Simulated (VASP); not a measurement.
A run of VASP 6.6.1 is set up as follows.

INCAR

```
ALGO = Normal
EDIFF = 1E-7
EDIFFG = -0.03
ENCUT = 600
GGA = PE
GGA_COMPAT = False
IBRION = 2
ISIF = 3
ISMEAR = -1
LASPH = True
LCHARG = False
LREAL = False
LWAVE = False
NELM = 120
NELMIN = 4
NSW = 50
PREC = Accurate
PSTRESS = 450.0
SIGMA = 0.1
```

KPOINTS

```
k-points
0
Gamma
  17 17 17
```

The input POSCAR:

```
Be
1.0
    0.0000000000      2.1900000000      2.1900000000
    2.1900000000      0.0000000000      2.1900000000
    2.1900000000      2.1900000000      0.0000000000
Be
2
Direct
    0.0000000000      0.0000000000      0.0000000000
    0.2500000000      0.2500000000      0.2500000000
```

Potentials or basis: VASP PAW PBE potentials, release 64 (Be).

Run with:

```bash
$ cat potpaw_PBE.64/Be/POTCAR > POTCAR
$ mpirun -np 1 vasp_std > vasp.out
```

Q: What does it give for the space group after relaxing (to 0.1 Å)?

A: Fd-3m (No. 227).

Q: Predict the relaxed volume.

A: 9.20 Å³/atom.

Q: Estimate the relaxed cell.

A: a = 2.964 Å, b = 2.964 Å, c = 2.964 Å, α = 60.00°, β = 60.00°, γ = 60.00°.

Final structure:
```yaml
crystal:
  lattice:
    - [0.00000, 2.09574, 2.09574]
    - [2.09574, 0.00000, 2.09574]
    - [2.09574, 2.09574, 0.00000]
  atoms:
    - { symbol: Be, position: [0.00000, 0.00000, 0.00000] }
    - { symbol: Be, position: [0.25000, 0.25000, 0.25000] }
```

Caveat: the cell is relaxed towards a set pressure, so the run minimises the enthalpy, not the energy.

Timing: the PBE cell relaxation behind this (2 atoms in its input) needed 61 s of wall time on one MPI rank of Intel Xeon 8481C. The host was shared, so the time is rough.
